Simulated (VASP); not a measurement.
Runs of VASP 6.6.1 on BiAu. The structure is monoclinic, space group C2/m (No. 12). Conventional cell: a = 4.446 Å, b = 4.402 Å, c = 5.706 Å, α = 90.00°, β = 91.66°, γ = 90.00°. Bi (site symmetry 2/m) has 2 Au at 2.85 Å and 4 Bi at 3.13 Å within 3.8 Å. Au (site symmetry 2/m) has 2 Bi at 2.85 Å and 4 Au at 3.13 Å within 3.8 Å. 

| level | U | k mesh | smearing | gap on the mesh (eV) | pressure (GPa) |
| --- | --- | --- | --- | --- | --- |
| PBE+U | Au d U = 2.6 eV | 2 × 2 × 2 | fermi-dirac 0.0680285 eV | none | 0.3 |
| PBE | - | 2 × 2 × 1 | gaussian 0.1 eV | 1.13 | (a) |
| PBE | - | 1 × 1 × 1, shifted | gaussian 0.272114 eV | - | (b) |
| PBE | - | 6 × 6 × 4 | methfessel-paxton 0.22 eV | none | 0.5 |
| PBE+U | Au d U = 4.2 eV | 2 × 2 × 3 | fermi-dirac 0.0861733 eV | none | 2.4 |

Alike in all rows: task single point; potentials or basis VASP PAW PBE potentials, release 64 (Bi_d, Au); no spin polarisation; cell as given; cutoff (eV) 500.

Q: Fill in the values left out.

A: (a) 2.8; (b) 5.4.

Caveats: some runs use coarse meshes; spin-orbit coupling is left out, which moves the levels of the heavy elements; U without spin polarisation on a metal has little footing (at least some runs); the U is typed as a test and isn't derived for this compound (at least some runs); so wide a smearing shifts energies and pressures (at least some runs).

A k mesh can miss the band edges, and the runs leave out spin-orbit coupling on Au, Bi.

A gap of «none» marks levels without a gap at the run's occupations.

Wall-clock times with 2 atoms in the input: PBE single point (3 runs), 7.2 to 32 s each; PBE+U single point (2 runs), 6.9 to 11 s each. They ran on one MPI rank of Intel Xeon (Emerald Rapids) or Intel Xeon 8481C. Launch command: `mpirun -np 1 vasp_std > vasp.out`. The times give a sense of scale, and aren't a controlled comparison. The hosts were shared with other jobs, which can slow a run.
